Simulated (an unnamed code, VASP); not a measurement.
## Ir in VASP and in the unnamed code

```
Ir
1.0
     0.00000   -1.90541   -1.90541
     0.00000    1.90541   -1.90541
     3.81081    0.00000    0.00000
Ir
2
Direct
  0.50000 0.50000 0.47754
  0.00000 0.00000 0.02246
```

Change from the starting cell: mode 4 frozen in at +0.000 Å and mode 6 at -0.086 Å (largest displacements).

Alike in both runs: task single point; functional LDA; k mesh 16 × 16 × 12; occupations gaussian, width 0.15 eV; no spin polarisation.

|  | VASP | unnamed code |
| --- | --- | --- |
| version | VASP 6.6.1 | unnamed code |
| potentials or method | VASP PAW LDA potentials, release 64 (Ir) | scalar-relativistic, plane waves, PAW |
| plane-wave cutoff (eV) | 520 | 420 |
| valence electrons in the cell | 18 | 34 |

The unnamed code gave:

- gap on the k mesh at the Fermi level (eV): none
- pressure (GPa): 6.4
- traceless stress, the component that is largest in VASP (GPa): 1.02
- rms of the force components (eV/Å): 1.411

**Question.** Estimate VASP's values.

**Answer.** gap on the k mesh at the Fermi level (eV): none; pressure (GPa): 9.1; traceless stress, the component that is largest in VASP (GPa): 0.93; rms of the force components (eV/Å): 1.460.

The unnamed code warns that its potentials were made for another functional, while VASP's fit it. LDA's correlation is that of Perdew and Zunger in VASP and of Perdew and Wang (1992) in the unnamed code. Atom by atom the forces differ by 0.048 eV/Å (rms over components). A gap of «none» marks a metal or a gap that the smearing closes. VASP's potentials hold 18 valence electrons a cell and the unnamed code's 34, so a difference there can come from the potentials and not from the codes.

Neither program's run includes spin-orbit coupling.

Run times:

- unnamed code: 14 s of wall time on 2 threads of an Arm Neoverse N1, started by `dft run input.yaml --threads 2 --pin off --max-ram 4096MiB --backend cpu --events-out ev --progress --plain --runs-dir out`.

Each run was timed once on a host shared with other jobs, which can slow it. A time includes anything else that the run computed. The unnamed code was a development build. These times show the scale of the cost.
